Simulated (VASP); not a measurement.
Here is a VASP 6.6.1 calculation.

POSCAR

```
BN
1.0
    2.5439500113      0.0000000000      0.0000000000
   -1.2719750056      2.2031253357      0.0000000000
    0.0000000000      0.0000000000      4.2078152881
B N
2 2
Direct
    0.3333333333      0.6666666667      0.0002034636
    0.6666666667      0.3333333333      0.5002034636
    0.3333333333      0.6666666667      0.3747965364
    0.6666666667      0.3333333333      0.8747965364
```

File INCAR.step1:

```
SYSTEM = BN
  PREC = Accurate
  ENCUT = 1460
  ISMEAR = 0
  SIGMA = 0.01
  LREAL = .FALSE.
  LASPH = .TRUE.
  NELM = 120
  NBANDS = 16
  GGA = PE
  ALGO = Normal
  EDIFF = 1E-5
  LWAVE = .TRUE.
  LCHARG = .FALSE.
  GGA_COMPAT = .FALSE.
```

INCAR.step2

```
SYSTEM = BN
  PREC = Accurate
  ENCUT = 1460
  EDIFF = 1E-6
  ISMEAR = 0
  SIGMA = 0.01
  LREAL = .FALSE.
  LASPH = .TRUE.
  NELM = 120
  ALGO = Normal
  ISIF = 2
  LWAVE = .FALSE.
  LCHARG = .FALSE.
  METAGGA = R2SCAN
  LMIXTAU = .TRUE.
  NBANDS = 16
  ISTART = 1
  GGA_COMPAT = .FALSE.
```

Contents of KPOINTS:

```
Automatic mesh
0
G
  12 12 6
  0 0 0
```

Potentials or basis: VASP PAW PBE potentials, release 64 (B_h, N_h).

Run with:

```console
$ cat potpaw_PBE.64/B_h/POTCAR potpaw_PBE.64/N_h/POTCAR > POTCAR
$ cp INCAR.step1 INCAR
$ mpirun -np 1 vasp_std > vasp.out
$ cp INCAR.step2 INCAR
$ mpirun -np 1 vasp_std > vasp.out
```

Question: Estimate the pressure.

Answer: -0.5 GPa.

Question: What does it give for the band gap on the k mesh?

Answer: 5.74 eV (least direct gap 9.00 eV).

Caveat: the structure was generated, so it needn't be the stable form of BN; the PAW data sets were made with another functional, which shifts forces and pressure a little. A k mesh can miss the band edges.

Time and hardware: the r2SCAN single point behind this (4 atoms in its input) took 3 min (wall time) on one MPI rank of Intel Xeon Platinum 8559C (Emerald Rapids). The host was shared with other jobs, which can slow a run.
